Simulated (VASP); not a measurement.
Y, 1 atom in the cell. It takes space group Fm-3m (No. 225, cubic). The conventional cell has a = 5.147 Å, b = 5.147 Å, c = 5.147 Å, α = 90.00°, β = 90.00°, γ = 90.00°. Within 4.8 Å of Y (site symmetry m-3m) lie 12 Y at 3.64 Å.  This cell differs from its parent crystal: volume scaled by 1.05.

* Program: VASP 6.6.1
* Task: single point
* Functional: PBE
* Potentials or basis: VASP PAW PBE potentials, release 64 (Y_sv)
* Cutoff: 520 eV
* k mesh: 12 × 12 × 12
* Occupations: fermi-dirac, width 0.03 eV
* Spin: no spin polarisation
* Dipole correction: no
* Further INCAR settings: ALGO = Normal; EDIFF = 1e-07; NBANDS = 12

Potentials or basis: VASP PAW PBE potentials, release 64 (Y_sv).

The run is started by

```bash
$ cat potpaw_PBE.64/Y_sv/POTCAR > POTCAR
$ mpirun -np 1 vasp_std > vasp.out
```

Hardware: 1 thread of Intel(R) Xeon(R) Platinum 8259CL CPU @ 2.50GHz (Skylake/Cascade Lake) (shared host).

Question: Estimate the wall time of this run.

Answer: Wall time 25 s on 1 thread of Intel(R) Xeon(R) Platinum 8259CL CPU @ 2.50GHz (Skylake/Cascade Lake), on a shared host, peak memory 0.19 GiB. Counts: scf iterations 14, k points 72.
